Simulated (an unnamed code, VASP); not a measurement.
TlCl: VASP beside the unnamed code

Contents of INCAR:

```
PREC = Accurate
ENCUT = 500
EDIFF = 1E-6
ISMEAR = 0
SIGMA = 0.01
LREAL = False
LASPH = True
NELM = 120
ALGO = Normal
ISIF = 2
LWAVE = False
LCHARG = False
GGA = PS
NBANDS = 17
GGA_COMPAT = False
```

KPOINTS

```
regular mesh
0
Gamma
  6 6 6
```

File POSCAR:

```
TlCl
1.0
    3.7693040770      0.0000000000      0.0000000000
    0.0000000000      3.7693040770      0.0000000000
    0.0000000000      0.0000000000      3.7693040770
Tl Cl
1 1
Direct
    0.0026530096      0.0026530096      0.0026530096
    0.5000000000      0.5000000000      0.5000000000
```

Input for the unnamed code:

```yaml
crystal:
  lattice:
    - [3.76930407702, 0.0, 0.0]
    - [0.0, 3.76930407702, 0.0]
    - [0.0, 0.0, 3.76930407702]
  atoms:
    - { symbol: Tl, position: [0.002653009626, 0.002653009626, 0.002653009626] }
    - { symbol: Cl, position: [0.5, 0.5, 0.5] }
kpoints:
  mp_grid: { grid: [6, 6, 6] }
scf:
  occupations: { method: fixed }
  convergence: { dr2_threshold: 1.0e-10 }
hamiltonian:
  xc: pbesol
  pseudopotentials: { kind: all_electron, lapw: { basis_error: 0.0005 } }
output:
  forces: true
  stress: true
  eigenstates:
    kpoints:
      - [0.0, 0.0, 0.0]
      - [0.0, 0.0, 0.5]
      - [0.0, 0.5, 0.0]
      - [0.5, 0.0, 0.0]
      - [0.5, 0.5, 0.5]
      - [-0.5, -0.5, 0.0]
      - [-0.5, 0.0, -0.5]
      - [0.0, -0.5, -0.5]
  eigenvalues: true
```

Change from the starting cell: atom 1 moved by [0.01, 0.01, 0.01] A.

Alike in both runs: task single point; functional PBEsol; k mesh 6 × 6 × 6; no spin polarisation.

```csv
,VASP,unnamed code
version,VASP 6.6.1,unnamed code
potentials or method,"VASP PAW PBE potentials, release 64 (Tl_d, Cl), cutoff 500 eV","all-electron LAPW, scalar-relativistic"
occupations,"gaussian, width 0.01 eV",fixed
```

```csv
,VASP,unnamed code,unnamed code less VASP
gap on the k mesh at the Fermi level (eV),1.80,1.79,-0.006
pressure (GPa),-0.1,0.0,+0.07
```

VASP's potentials were made for PBE, not for PBEsol. The unnamed code ran all-electron here, and VASP with PAW potentials.

Neither program's run includes spin-orbit coupling.

Run times:

|  | VASP | unnamed code |
| --- | --- | --- |
| wall time | not given | 15 s |
| run on | 1 core | 1 thread |
| processor | Intel Xeon 8259CL | Intel Xeon Platinum 8375C (Ice Lake) |
| launch command | `mpirun -np 1 vasp_std > vasp.out` | `dft run input.yaml --threads 1 --pin off --max-ram 3072MiB --backend cpu --events-out ev --progress --plain --runs-dir out` |

Each time is that of a single run on a shared host, so it is rough. A time includes anything else that the run computed. The unnamed code was a development build.
